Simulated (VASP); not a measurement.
Here is a VASP 6.6.1 calculation.

INCAR

```
SYSTEM = TaC
PREC = Accurate
ENCUT = 600
EDIFF = 1E-6
ISMEAR = -1
SIGMA = 0.15
LREAL = .FALSE.
LASPH = .TRUE.
NELM = 120
ALGO = Normal
ISIF = 2
LWAVE = .FALSE.
LCHARG = .FALSE.
GGA = CA
NBANDS = 14
GGA_COMPAT = .FALSE.
```

Contents of KPOINTS:

```
Automatic mesh
0
G
  16 16 16
  0 0 0
```

Contents of POSCAR:

```
TaC
1.0
    0.0000000000      2.2218411129      2.2218411129
    2.2218411129      0.0000000000      2.2218411129
    2.2218411129      2.2218411129      0.0000000000
Ta C
1 1
Direct
    0.0000000000      0.0000000000      0.0000000000
    0.5000000000      0.5000000000      0.5000000000
```

Potentials or basis: VASP PAW LDA potentials, release 64 (Ta_pv, C).

The run is started by

```sh
$ cat potpaw_LDA.64/Ta_pv/POTCAR potpaw_LDA.64/C/POTCAR > POTCAR
$ mpirun -np 1 vasp_std > vasp.out
```

Problem. What does it give for the band gap on the k mesh?

Solution. Zero (an odd number of electrons rules out a gap without spin polarisation).

Problem. Predict the pressure.

Solution. -5.2 GPa.

Caveat: the cell stands under tension; spin-orbit coupling is left out, which moves the levels of the heavy elements; an odd number of electrons without spin polarisation forces a metal; a magnetic or distorted state may lie lower.

The LDA single point behind this (2 atoms in its input) needed 2.9 min of wall time on one MPI rank of Intel Xeon 8259CL. The host was shared, so the time is rough.
